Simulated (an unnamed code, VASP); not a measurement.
Two plane-wave programs on HfO2

POSCAR

```
HfO2
1.0
    5.2984543845      0.0000000000      0.0000000000
    0.0000000000      5.0801767801      0.0000000000
    0.0000000000      0.0000000000      5.1093952486
Hf O
4 8
Direct
    0.0325089207      0.2670180859      0.2410877185
    0.4674910793      0.2670180859      0.7410877185
    0.5325089207      0.7329819141      0.2410877185
    0.9674910793      0.7329819141      0.7410877185
    0.3670345752      0.0700138340      0.3807677166
    0.1329654248      0.0700138340      0.8807677166
    0.7321739057      0.4610930306      0.4911445648
    0.7678260943      0.4610930306      0.9911445648
    0.2678260943      0.5389069694      0.9911445648
    0.2321739057      0.5389069694      0.4911445648
    0.8670345752      0.9299861660      0.3807677166
    0.6329654248      0.9299861660      0.8807677166
```

Contents of INCAR.step1:

```
  ALGO = Normal
  EDIFF = 1E-4
  ENCUT = 520
  GGA = PE
  ISMEAR = 0
  LASPH = True
  LCHARG = False
  LREAL = False
  LWAVE = True
  NBANDS = 56
  NELM = 100
  PREC = Accurate
  SIGMA = 0.01
```

INCAR.step2

```
  ALGO = Normal
  EDIFF = 1E-7
  ENCUT = 520
  ISIF = 2
  ISMEAR = 0
  ISTART = 1
  LASPH = True
  LCHARG = True
  LELF = True
  LMIXTAU = True
  LREAL = False
  LVHAR = True
  LWAVE = False
  METAGGA = R2SCAN
  NBANDS = 56
  NELM = 100
  PREC = Accurate
  SIGMA = 0.01
```

The input KPOINTS:

```
k-points
0
Gamma
  4 4 4
```

Input for the unnamed code:

```yaml
crystal:
  lattice:
    - [5.2984543845, 0.0, 0.0]
    - [0.0, 5.0801767801, 0.0]
    - [0.0, 0.0, 5.1093952486]
  atoms:
    - { symbol: Hf, position: [0.0325089207, 0.2670180859, 0.2410877185] }
    - { symbol: Hf, position: [0.4674910793, 0.2670180859, 0.7410877185] }
    - { symbol: Hf, position: [0.5325089207, 0.7329819141, 0.2410877185] }
    - { symbol: Hf, position: [0.9674910793, 0.7329819141, 0.7410877185] }
    - { symbol: O, position: [0.3670345752, 0.070013834, 0.3807677166] }
    - { symbol: O, position: [0.1329654248, 0.070013834, 0.8807677166] }
    - { symbol: O, position: [0.7321739057, 0.4610930306, 0.4911445648] }
    - { symbol: O, position: [0.7678260943, 0.4610930306, 0.9911445648] }
    - { symbol: O, position: [0.2678260943, 0.5389069694, 0.9911445648] }
    - { symbol: O, position: [0.2321739057, 0.5389069694, 0.4911445648] }
    - { symbol: O, position: [0.8670345752, 0.929986166, 0.3807677166] }
    - { symbol: O, position: [0.6329654248, 0.929986166, 0.8807677166] }
kpoints:
  mp_grid: { grid: [4, 4, 4] }
hamiltonian:
  xc: r2scan
scf:
  occupations: { method: fixed }
  n_extra_bands: 7
output:
  forces: true
  stress: true
  eigenvalues: true
```

Alike in both runs: task single point; functional r2SCAN; k mesh 4 × 4 × 4; no spin polarisation.

|  | VASP | unnamed code |
| --- | --- | --- |
| version | VASP 6.6.1 | unnamed code |
| potentials or method | VASP PAW PBE potentials, release 64 (Hf_pv, O) | plane waves, PAW |
| plane-wave cutoff (eV) | 520 | 500 |
| occupations | gaussian, width 0.01 eV | fixed |
| valence electrons in the cell | 88 | 152 |

|  | VASP | unnamed code | unnamed code less VASP |
| --- | --- | --- | --- |
| gap on the k mesh at the Fermi level (eV) | 4.82 | 4.87 | +0.050 |
| pressure (GPa) | -10.7 | -7.3 | +3.34 |
| traceless stress, the component that is largest in VASP (GPa) | -0.40 | -0.33 | +0.072 |
| rms of the force components (eV/Å) | 0.083 | 0.056 | -0.0273 |

VASP's potentials were made for PBE, not for r2SCAN. Atom by atom the forces differ by 0.029 eV/Å (rms over components). VASP's potentials hold 88 valence electrons a cell and the unnamed code's 152, so a difference there can come from the potentials and not from the codes.

Spin-orbit coupling is off throughout.

Time and hardware:

|  | unnamed code | VASP |
| --- | --- | --- |
| wall time | 36 s | not given |
| run on | 2 threads | 1 core |
| processor | Arm Neoverse V1 | AMD EPYC 9R45 (Zen 5) |
| launch command | `dft run input.yaml --threads 2 --pin off --max-ram 3686MiB --backend cpu --events-out ev --progress --plain --runs-dir out` | `mpirun -np 1 vasp_std > vasp.out` |

Each run was timed once on a host shared with other jobs, which can slow it. A time includes anything else that the run computed. The unnamed code was a development build. These times show the scale of the cost.
